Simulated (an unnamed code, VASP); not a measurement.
## One calculation of CaSe, two programs

```
Se Ca
1.0
     0.00000    2.89566    2.89566
     2.89566    0.00000    2.89566
     2.89566    2.89566    0.00000
Se Ca
1 1
Cartesian
  2.8957 2.8957 2.8957
  0.0000 0.0000 0.0000
```

Alike in both runs: task single point; functional r2SCAN; k mesh 8 × 8 × 8; occupations fermi-dirac, width 0.05 eV; no spin polarisation.

|  | VASP | unnamed code |
| --- | --- | --- |
| version | VASP 6.6.1 | unnamed code |
| potentials or method | VASP PAW PBE potentials, release 64 (Se, Ca_sv) | unnamed-code PAW |
| plane-wave cutoff (eV) | 550 | 500 |
| valence electrons in the cell | 16 | 26 |

The unnamed code gave:

| Item | Value |
| --- | --- |
| gap on the k mesh at the Fermi level (eV) | 2.33 |
| least direct gap on the mesh (eV) | 3.34 |
| pressure (GPa) | 4.4 |

Problem. Estimate VASP's values.

Solution. gap on the k mesh at the Fermi level (eV): 2.33; least direct gap on the mesh (eV): 3.34; pressure (GPa): 4.8.

VASP's potentials were made for PBE, not for r2SCAN. VASP's potentials hold 16 valence electrons a cell and the unnamed code's 26, so a difference there can come from the potentials and not from the codes.

How long it took:

- unnamed code: 3.4 s of wall time on 1 thread of an Intel Xeon at 2.3 GHz, started by `dft run input.yaml --threads 1 --pin off --max-ram 3584MiB --backend cpu --events-out ev --progress --plain --runs-dir out`.

Each run was timed once on a host shared with other jobs, which can slow it. A time includes anything else that the run computed. The unnamed code was a development build. These times show the scale of the cost.
